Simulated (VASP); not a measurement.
Write the native input for VASP 6.6.1 that does the following.

* Task: relaxation of cell and atoms
* Functional: LDA
* Potentials or basis: VASP PAW LDA potentials, release 64 (Nb_sv)
* Cutoff: 500 eV
* k mesh: 13 × 13 × 13
* Occupations: fermi-dirac, width 0.1 eV
* Spin: no spin polarisation
* Dipole correction: no
* Further INCAR settings: ALGO = Normal; EDIFF = 1e-07; IBRION = 2; EDIFFG = -0.01; NSW = 80; ISIF = 3

The structure of Nb lies in POSCAR:

```
Nb
1.0
   -1.6502000000      1.6502000000      1.6502000000
    1.6502000000     -1.6502000000      1.6502000000
    1.6502000000      1.6502000000     -1.6502000000
Nb
1
Direct
    0.0000000000      0.0000000000      0.0000000000
```

One way to write it, as run:

INCAR

```
PREC     = Accurate       # precision mode
ENCUT    = 500            # plane-wave cutoff, eV
EDIFF    = 1E-7           # SCF threshold, eV
ISMEAR   = -1             # smearing method
SIGMA    = 0.1            # smearing width, eV
LREAL    = False          # projectors in reciprocal space
LASPH    = True           # aspherical terms in the spheres
NELM     = 120            # most SCF steps
ALGO     = Normal         # electronic algorithm
ISIF     = 3              # what is computed and relaxed
LWAVE    = False          # write WAVECAR
LCHARG   = False          # write CHGCAR
GGA      = CA             # functional
IBRION   = 2              # ionic algorithm
NSW      = 80             # ionic steps
EDIFFG   = -0.01          # ionic threshold
GGA_COMPAT= False        
NELMIN   = 4
```

KPOINTS

```
Automatic mesh
0
Gamma
  13 13 13
```

Potentials or basis: VASP PAW LDA potentials, release 64 (Nb_sv).

Command:

```bash
$ cat potpaw_LDA.64/Nb_sv/POTCAR > POTCAR
$ mpirun -np 1 vasp_std > vasp.out
```

It gave:

| Property | Result |
| --- | --- |
| Relaxed volume | 17.09 Å³/atom |
| Relaxed cell | a = 2.811 Å, b = 2.811 Å, c = 2.811 Å, α = 109.47°, β = 109.47°, γ = 109.47° |
| Space group after relaxing (to 0.1 Å) | Im-3m (No. 229) |
| Energy gained by relaxing | 25.2 meV/atom |
| Ionic steps | 4 |
| Pressure after relaxing | 0.0 GPa |
| Band gap on the k mesh | zero (an odd number of electrons rules out a gap without spin polarisation) |

It took 27 s on 1 thread of Intel Xeon 8481C, on a shared host, peak memory 0.15 GiB.
